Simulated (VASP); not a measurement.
Wanted: the native input for a VASP 6.6.1 run.

| Quantity | Value |
| --- | --- |
| Task | single point |
| Functional | PBE |
| Dispersion | D3(BJ) |
| Potentials or basis | VASP PAW PBE potentials, release 64 (S, Ta_pv) |
| Cutoff | 400 eV |
| k mesh | 12 × 12 × 1 |
| Occupations | gaussian, width 0.04 eV |
| Spin | no spin polarisation |
| Dipole correction | yes |
| Further INCAR settings | ALGO = Normal; EDIFF = 1e-06; NBANDS = 18; NELMDL = -8 |

The structure of TaS2 lies in POSCAR:

```
TaS2
1.0
    3.3115222693      0.0000000000      0.0000000000
   -1.6557611346      2.8678624104      0.0000000000
    0.0000000000      0.0000000000     25.9000000000
S Ta
2 1
Direct
    0.6666666667      0.3333333333      0.3006826319
    0.6666666667      0.3333333333      0.4215837913
    0.3333333333      0.6666666667      0.3612297808
```

The input as run:

INCAR

```
PREC = Accurate
ENCUT = 400
EDIFF = 1E-6
ISMEAR = 0
SIGMA = 0.04
LREAL = False
LASPH = True
NELM = 120
ALGO = Normal
ISIF = 2
LWAVE = False
LCHARG = True
LDIPOL = True
IDIPOL = 3
DIPOL = 0.5 0.5 0.361
GGA = PE
IVDW = 12
LELF = True
LVHAR = True
LVACPOTAV = True
NBANDS = 18
GGA_COMPAT = False
NELMDL = -8
```

KPOINTS

```
Automatic mesh
0
Gamma
  12 12 1
```

Potentials or basis: VASP PAW PBE potentials, release 64 (S, Ta_pv).

Run with:

```bash
$ cat potpaw_PBE.64/S/POTCAR potpaw_PBE.64/Ta_pv/POTCAR > POTCAR
$ mpirun -np 1 vasp_std > vasp.out
```

It gave:

The largest force is 0.075 eV/Å, the band gap on the k mesh is zero (an odd number of electrons rules out a gap without spin polarisation) and the dispersion energy per atom is -0.289 eV.

Caveat: spin-orbit coupling is left out, which moves the levels of the heavy elements; an odd number of electrons without spin polarisation forces a metal; a magnetic or distorted state may lie lower.

Wall time 89 s on 1 thread of Intel Xeon 8481C, on a shared host, peak memory 0.33 GiB.
